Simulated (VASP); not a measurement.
# BP (sol) (R3m) in VASP: a series of runs

Runs on BP (sol). Level: PBEsol. Tasks: single point.

Program: VASP 6.6.1. These are calculated values, not measurements. Logs are shortened: lines on timing, memory, paths and dates and some standing lists are left out, and cuts for length are marked.

## (1) The cell of the first run

It takes space group R3m (No. 160, trigonal). The conventional cell has a = 3.228 Å, b = 3.228 Å, c = 7.867 Å, α = 90.00°, β = 90.00°, γ = 120.00°. B (site symmetry 3m) has 4 P at 1.97 to 1.98 Å within 2.6 Å. Within 2.6 Å of P (site symmetry 3m) lie 4 B at 1.97 to 1.98 Å.

## (2) Single point, PBEsol (strained cell)

INCAR reads:

```
SYSTEM = BP
ALGO = Normal
EDIFF = 1E-6
ENCUT = 500
GGA = PS
GGA_COMPAT = .False.
ISIF = 2
ISMEAR = 0
LASPH = .True.
LCHARG = .True.
LELF = .True.
LREAL = .False.
LVHAR = .True.
LWAVE = .False.
NBANDS = 11
NELM = 120
PREC = Accurate
SIGMA = 0.02
```

KPOINTS reads:

```
k-points
0
Gamma
  9 9 9
  0 0 0
```

POSCAR reads:

```
BP
1.0
   -0.0078533900      2.2748825636      2.2748825636
    2.2748825636     -0.0078533900      2.2748825636
    2.2748825636      2.2748825636     -0.0078533900
B P
1 1
Direct
   -0.0001437436     -0.0001437436     -0.0001437436
    0.2501437436      0.2501437436      0.2501437436
```

Potentials or basis: VASP PAW PBE potentials, release 64 (B, P).

The run is started by

```console
$ cat potpaw_PBE.64/B/POTCAR potpaw_PBE.64/P/POTCAR > POTCAR
$ mpirun -np 1 vasp_std > vasp.out
```

OUTCAR:

```text
SYSTEM = BP
   EDIFF = 1E-6
   ENCUT = 500
   GGA = PS
   ISIF = 2
   ISMEAR = 0
   LASPH = .True.
   LREAL = .False.
   NELM = 120
   PREC = Accurate

 ion  position               nearest neighbor table
   1  1.000  1.000  1.000-   2 1.97   2 1.98   2 1.98   2 1.98
   2  0.250  0.250  0.250-   1 1.97   1 1.98   1 1.98   1 1.98

  LATTYP: Found a trigonal (rhomboedric) cell.
 ALAT       =     3.2171793596
 COS(alpha) =     0.4965448234

  Lattice vectors:

 A1 = (  -0.0078533900,   2.2748825636,   2.2748825636)
 A2 = (   2.2748825636,  -0.0078533900,   2.2748825636)
 A3 = (   2.2748825636,   2.2748825636,  -0.0078533900)

Analysis of symmetry for initial positions (statically):
=====================================================================
 Subroutine PRICEL returns:
 Original cell was already a primitive cell.

 Routine SETGRP: Setting up the symmetry group for a
 trigonal (rhombohedral) supercell.

 Subroutine GETGRP returns: Found  6 space group operations
 (whereof  6 operations were pure point group operations)
 out of a pool of 12 trial point group operations.

The static configuration has the point symmetry C_3v.

Analysis of symmetry for dynamics (positions and initial velocities):
=====================================================================
 Subroutine PRICEL returns:
 Original cell was already a primitive cell.

 Routine SETGRP: Setting up the symmetry group for a
 trigonal (rhombohedral) supercell.

 Subroutine GETGRP returns: Found  6 space group operations
 (whereof  6 operations were pure point group operations)
 out of a pool of 12 trial point group operations.

The dynamic configuration has the point symmetry C_3v.

 Subroutine INISYM returns: Found  6 space group operations
 (whereof  6 operations are pure point group operations),
 and found     1 'primitive' translations

----------------------------------------------------------------------------------------

                                     Primitive cell

  volume of cell :      23.6674

  direct lattice vectors                    reciprocal lattice vectors
    -0.007853390  2.274882564  2.274882564    -0.218656675  0.219414140  0.219414140
     2.274882564 -0.007853390  2.274882564     0.219414140 -0.218656675  0.219414140
     2.274882564  2.274882564 -0.007853390     0.219414140  0.219414140 -0.218656675

  length of vectors
     3.217179360  3.217179360  3.217179360     0.379599620  0.379599620  0.379599620

  position of ions in fractional coordinates (direct lattice)
     0.999856256  0.999856256  0.999856256
     0.250143744  0.250143744  0.250143744

  ion indices of the primitive-cell ions
   primitive index   ion index
                 1           1
                 2           2

----------------------------------------------------------------------------------------

 KPOINTS: k-points

Automatic generation of k-mesh.
 Grid dimensions read from file:
 generate k-points for:    9    9    9

 Generating k-lattice:

  Cartesian coordinates                     Fractional coordinates (reciprocal lattice)
    -0.024295186  0.024379349  0.024379349     0.111111111  0.000000000  0.000000000
     0.024379349 -0.024295186  0.024379349     0.000000000  0.111111111  0.000000000
     0.024379349  0.024379349 -0.024295186     0.000000000  0.000000000  0.111111111

  Length of vectors
     0.042177736  0.042177736  0.042177736

  Shift w.r.t. Gamma in fractional coordinates (k-lattice)
     0.000000000  0.000000000  0.000000000

 Subroutine IBZKPT returns following result:
 ===========================================

 Found     85 irreducible k-points:

 Following reciprocal coordinates:
            Coordinates               Weight
  0.000000  0.000000  0.000000      1.000000
  0.111111 -0.000000  0.000000      6.000000
  0.222222  0.000000  0.000000      6.000000
  0.333333  0.000000  0.000000      6.000000
  0.444444  0.000000  0.000000      6.000000
  0.111111  0.111111 -0.000000      6.000000
[... 16 lines left out ...]
 -0.333333  0.333333  0.000000      6.000000
  0.444444  0.444444  0.000000      6.000000
 [... further k-points ...]
   k-points           NKPTS =     85   k-points in BZ     NKDIM =     85   number of bands    NBANDS=     11
   number of dos      NEDOS =    301   number of ions     NIONS =      2
   total plane-waves  NPLWV =  13824
   dimension x,y,z NGX =    24 NGY =   24 NGZ =   24
   dimension x,y,z NGXF=    48 NGYF=   48 NGZF=   48
   ions per type =               1   1
   NGX,Y,Z   is equivalent  to a cutoff of  12.40, 12.40, 12.40 a.u.
   NGXF,Y,Z  is equivalent  to a cutoff of  24.80, 24.80, 24.80 a.u.
 SYSTEM =  BP
   PREC   = accura    normal or accurate (medium, high low for compatibility)
   ISTART =      0    job   : 0-new  1-cont  2-samecut
   ICHARG =      2    charge: 1-file 2-atom 10-const
   ISPIN  =      1    spin polarized calculation?
   LNONCOLLINEAR =      F non collinear calculations
   LSORBIT =      F    spin-orbit coupling
   LASPH  =      T    aspherical Exc in radial PAW
   ENCUT  =  500.0 eV  36.75 Ry    6.06 a.u.   5.87  5.87  5.87*2*pi/ulx,y,z
   NELM   =    120;   NELMIN=  2; NELMDL= -5     # of ELM steps
   EDIFF  = 0.1E-05   stopping-criterion for ELM
   LREAL  =      F    real-space projection
   EDIFFG = 0.1E-04   stopping-criterion for IOM
   NSW    =      0    number of steps for IOM
   IBRION =     -1    ionic relax: 0-MD 1-quasi-New 2-CG
   NFREE  =      0    steps in history (QN), initial steepest desc. (CG)
   ISIF   =      2    stress and relaxation
   ISYM   =      2    0-nonsym 1-usesym 2-fastsym
   POTIM  = 0.5000    time-step for ionic-motion
   TEBEG  =    0.0;   TEEND  =   0.0 temperature during run
   PSTRESS=    0.0 pullay stress
   NELECT =       8.0000    total number of electrons
   NUPDOWN=      -1.0000    fix difference up-down
   EMIN   =  10.00;   EMAX   =-10.00  energy-range for DOS
   EFERMI =   0.00;   METHOD = LEGACY
   ISMEAR =     0;   SIGMA  =   0.02  broadening in eV -4-tet -1-fermi 0-gaus
   EFERMI_NEDOS =   21; number of points for ismear=-14 and -15
   IALGO  =     38    algorithm
   IMIX   =      4    mixing-type and parameters
     AMIX     =   0.40;   BMIX     =  1.00
     AMIX_MAG =   1.60;   BMIX_MAG =  1.00
  volume/ion in A,a.u.               =      11.83        79.86
  Fermi-wavevector in a.u.,A,eV,Ry     =   1.140394  2.155032 17.694347  1.300498
  Thomas-Fermi vector in A             =   2.277096
   LORBIT       =      0    0 simple, 1 ext, 2 COOP (PROOUT), +10 PAW based schemes
   GGA     = PS    functional components
   LHFCALC =     F    Hartree Fock is set to
   AEXX    =    0.0000 exact exchange contribution
   IVDW    =     0    specifies the selected vdW correction
   LEPSILON=     F    determine dielectric tensor
   LRPA    =     F    only Hartree local field effects (RPA)
 non-spin polarized calculation
 Gauss-broadening in eV      SIGMA  =   0.02
  energy-cutoff  :      500.00
  volume of cell :       23.67
 maximum number of plane-waves:       610
   NGX = 11   NGY = 11   NGZ = 11

 number of electron       8.0000000 magnetization

 Free energy of the ion-electron system (eV)
  ---------------------------------------------------
  ext. energy  EPLUGINS =         0.00000000
  ---------------------------------------------------
  free energy    TOTEN  =       -13.66555074 eV

  energy without entropy =      -13.66555074  energy(sigma->0) =      -13.66555074

 E-fermi :   7.3747     XC(G=0): -10.9913

 val. band max:        7.2818148157   @ k =   0.0000   0.0000   0.0000
 cond. band min:       8.4160135093   @ k =   0.4444   0.4444   0.0000
 fundamental gap:      1.1341986937
 Fermi energy:         7.3746871963

 k-point     1 :       0.0000    0.0000    0.0000
  band No.  band energies     occupation
      1      -8.1297      2.00000
      2       7.2393      2.00000
      3       7.2393      2.00000
      4       7.2818      2.00000
      5      10.5631      0.00000
      6      10.5631      0.00000
      7      10.6468      0.00000
      8      14.4033      0.00000
      9      18.4090      0.00000
     10      19.3376      0.00000
     11      19.3376      0.00000

 k-point     2 :       0.1111   -0.0000    0.0000
  band No.  band energies     occupation
      1      -7.9096      2.00000
      2       5.6926      2.00000
      3       6.8900      2.00000
      4       6.9251      2.00000
      5      11.0487      0.00000
      6      11.0487      0.00000
      7      11.1313      0.00000
      8      15.0456      0.00000
      9      18.5141      0.00000
     10      18.5390      0.00000
     11      19.0932      0.00000

 k-point     3 :       0.2222    0.0000    0.0000
  band No.  band energies     occupation
      1      -7.2605      2.00000
      2       3.0615      2.00000
      3       6.2762      2.00000
      4       6.3043      2.00000
      5      11.1851      0.00000
      6      11.8076      0.00000
      7      11.8705      0.00000
      8      16.3702      0.00000
      9      17.9949      0.00000
     10      18.0593      0.00000
     11      19.9221      0.00000

 k-point     4 :       0.3333    0.0000    0.0000
  band No.  band energies     occupation
      1      -6.2347      2.00000
      2       0.5285      2.00000
      3       5.7909      2.00000
      4       5.8116      2.00000
      5      11.0509      0.00000
      6      12.0213      0.00000
      7      12.0729      0.00000
      8      17.1463      0.00000
      9      18.9951      0.00000
     10      19.0928      0.00000
     11      20.3634      0.00000

 k-point     5 :       0.4444    0.0000    0.0000
  band No.  band energies     occupation
      1      -5.0934      2.00000
      2      -1.4015      2.00000
      3       5.5387      2.00000
      4       5.5548      2.00000
      5      10.9464      0.00000
      6      11.9058      0.00000
      7      11.9553      0.00000
      8      17.1695      0.00000
      9      21.0623      0.00000
     10      21.1613      0.00000
     11      21.5048      0.00000
[... 211 lines left out ...]
 k-point    21 :       0.4444    0.3333    0.0000
  band No.  band energies     occupation
      1      -4.5936      2.00000
      2       0.3341      2.00000
      3       2.7632      2.00000
      4       3.5772      2.00000
      5       8.9291      0.00000
      6      10.4158      0.00000
      7      17.2644      0.00000
      8      17.3506      0.00000
      9      21.3306      0.00000
     10      22.8451      0.00000
     11      24.3569      0.00000

 k-point    22 :      -0.4444    0.3333   -0.0000
  band No.  band energies     occupation
      1      -3.6169      2.00000
      2      -0.7084      2.00000
      3       1.4703      2.00000
      4       3.7280      2.00000
      5       9.2675      0.00000
      6      12.4529      0.00000
      7      16.8116      0.00000
      8      17.2733      0.00000
      9      19.7835      0.00000
     10      21.1010      0.00000
     11      25.0536      0.00000

 k-point    23 :      -0.3333    0.3333    0.0000
  band No.  band energies     occupation
      1      -3.7594      2.00000
      2      -0.5344      2.00000
      3       0.9257      2.00000
      4       4.2311      2.00000
      5       9.8225      0.00000
      6      15.2948      0.00000
      7      15.6994      0.00000
      8      16.9193      0.00000
      9      17.4709      0.00000
     10      18.9433      0.00000
     11      25.5667      0.00000

 k-point    24 :       0.4444    0.4444    0.0000
  band No.  band energies     occupation
      1      -3.8243      2.00000
      2      -0.6936      2.00000
      3       3.1957      2.00000
      4       3.2523      2.00000
      5       8.4160      0.00000
      6       9.0586      0.00000
      7      18.8281      0.00000
      8      18.8507      0.00000
      9      22.0310      0.00000
     10      23.6280      0.00000
     11      25.3214      0.00000

 [... further k-points ...]

------------------------ aborting loop because EDIFF is reached ----------------------------------------

  FORCE on cell =-STRESS in cart. coord.  units (eV):
  Direction    XX          YY          ZZ          XY          YZ          ZX
  --------------------------------------------------------------------------------------
  -------------------------------------------------------------------------------------
  Total       -0.5743164     -0.5743164     -0.5743164      0.0917556      0.0917556      0.0917556
  in kB      -38.8787040    -38.8787040    -38.8787040      6.2114521      6.2114521      6.2114521
  external PRESSURE =     -38.8787040 kB  Pullay stress =       0.0000000 kB

 VOLUME and BASIS-vectors are now :
 -----------------------------------------------------------------------------
  energy-cutoff  :      500.00
  volume of cell :       23.67
      direct lattice vectors                 reciprocal lattice vectors
    -0.007853390  2.274882564  2.274882564    -0.218656675  0.219414140  0.219414140
     2.274882564 -0.007853390  2.274882564     0.219414140 -0.218656675  0.219414140
     2.274882564  2.274882564 -0.007853390     0.219414140  0.219414140 -0.218656675

 POSITION                                       TOTAL-FORCE (eV/Angst)
 -----------------------------------------------------------------------------------
      4.54126      4.54126      4.54126        -0.000158     -0.000158     -0.000158
      1.13613      1.13613      1.13613         0.000158      0.000158      0.000158
 -----------------------------------------------------------------------------------
    total drift:                                0.000003      0.000003      0.000003

  FREE ENERGIE OF THE ION-ELECTRON SYSTEM (eV)
  ---------------------------------------------------
  free  energy   TOTEN  =       -13.6655507418 eV

  energy  without entropy=      -13.6655507418  energy(sigma->0) =      -13.66555074
```

It took 12 s on 1 thread of Intel Xeon Platinum 8375C at 2.90GHz (Ice Lake), shared host; peak memory 0.14 GiB.

Results:

- Free energy: -13.6656 eV
- Pressure: -3.9 GPa
- Band gap on the k mesh: 1.13 eV, indirect (least direct gap 3.28 eV)

Stress tensor (GPa, compression positive):
```
-3.89  0.62  0.62
 0.62 -3.89  0.62
 0.62  0.62 -3.89
```

Caveat: the cell differs from its parent crystal (strained cell); the PAW data sets were made with another functional, which shifts forces and pressure a little.

## (3) Single point, PBEsol (strained cell)

INCAR reads:

```
  PREC = Accurate
  ENCUT = 500
  EDIFF = 1E-6
  ISMEAR = 0
  SIGMA = 0.02
  LREAL = False
  LASPH = True
  NELM = 120
  ALGO = Normal
  ISIF = 2
  LWAVE = False
  LCHARG = True
  GGA = PS
  LELF = True
  LVHAR = True
  NBANDS = 11
  GGA_COMPAT = False
```

KPOINTS reads:

```
Automatic mesh
0
Gamma
  9 9 9
```

POSCAR reads:

```
BP
1.0
   -0.0180992700      2.2646366836      2.2646366836
    2.2646366836     -0.0180992700      2.2646366836
    2.2646366836      2.2646366836     -0.0180992700
B P
1 1
Direct
   -0.0003498356     -0.0003498356     -0.0003498356
    0.2503498356      0.2503498356      0.2503498356
```

Potentials or basis: VASP PAW PBE potentials, release 64 (B, P).

The run is started by

```console
$ cat potpaw_PBE.64/B/POTCAR potpaw_PBE.64/P/POTCAR > POTCAR
$ mpirun -np 1 vasp_std > vasp.out
```

It took 11 s on 1 thread of Intel Xeon Platinum 8375C at 2.90GHz (Ice Lake), shared host; peak memory 0.14 GiB.

The run converged. Its results:

```yaml
Free_energy: -13.6668 eV
Pressure: -2.8 GPa
Band_gap_on_the_k_mesh: 1.08 eV, indirect (least direct gap 3.22 eV)
```

Stress tensor (GPa, compression positive):
```
-2.81  1.45  1.45
 1.45 -2.81  1.45
 1.45  1.45 -2.81
```

Levels at points of the mesh, in eV from the valence-band top:
| k point | band 1 | band 2 | band 3 | band 4 | band 5 | band 6 | band 7 | band 8 |
| --- | --- | --- | --- | --- | --- | --- | --- | --- |
| (0.00, 0.00, 0.00) | -15.51 | -0.10 | -0.10 | 0.00 | 3.22 | 3.22 | 3.40 | 7.19 |

Caveat: the cell differs from its parent crystal (strained cell); the PAW data sets were made with another functional, which shifts forces and pressure a little.
